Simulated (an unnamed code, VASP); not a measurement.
Two plane-wave programs on GaSe

```
Se Ga
1.0
     3.74691    0.00000    0.00000
     0.00000    8.45006    0.00000
     0.00000    0.00000   26.32440
Se Ga
8 8
Direct
  0.50000 0.24087 0.28491
  0.00000 0.59618 0.35762
  0.00000 0.14256 0.40407
  0.50000 0.49787 0.47678
  0.50000 0.04425 0.52322
  0.00000 0.39956 0.59593
  0.00000 0.94594 0.64238
  0.50000 0.30125 0.71509
  0.50000 0.76305 0.32930
  0.50000 0.04130 0.35295
  0.00000 0.66474 0.44846
  0.00000 0.94299 0.47211
  0.50000 0.56643 0.56762
  0.50000 0.84468 0.59127
  0.00000 0.46812 0.68677
  0.00000 0.74637 0.71043
```

Alike in both runs: task single point; functional PBEsol; k mesh 7 × 3 × 1; occupations gaussian, width 0.05 eV; no spin polarisation.

|  | VASP | unnamed code |
| --- | --- | --- |
| version | VASP 6.6.1 | unnamed code |
| potentials or method | VASP PAW PBE potentials, release 64 (Se, Ga_d) | scalar-relativistic, plane waves, PAW |
| plane-wave cutoff (eV) | 400 | 420 |
| valence electrons in the cell | 152 | 232 |

The unnamed code gave:

* gap on the k mesh at the Fermi level (eV): none
* rms of the force components (eV/Å): 0.540
* work function, face that differs most (eV): 5.27

**Question.** Which values does VASP return?

**Answer.** gap on the k mesh at the Fermi level (eV): none; rms of the force components (eV/Å): 0.536; work function, face that differs most (eV): 5.27.

VASP's potentials were made for PBE, not for PBEsol. A gap of «none» marks a metal or a gap that the smearing closes. The functional is the same, so the differences come from potentials, cutoffs and numerics. VASP's potentials hold 152 valence electrons a cell and the unnamed code's 232, so a difference there can come from the potentials and not from the codes. The unnamed code's warnings: xc potential rough in thin density.

Cost of the runs:

- unnamed code: 121 s of wall time on 2 threads of an Arm Neoverse V2, started by `dft run input.yaml --threads 2 --pin off --max-ram 5120MiB --backend cpu --events-out ev --progress --plain --runs-dir out`.

Each run was timed once on a host shared with other jobs, which can slow it. A time includes anything else that the run computed. The unnamed code was a development build.
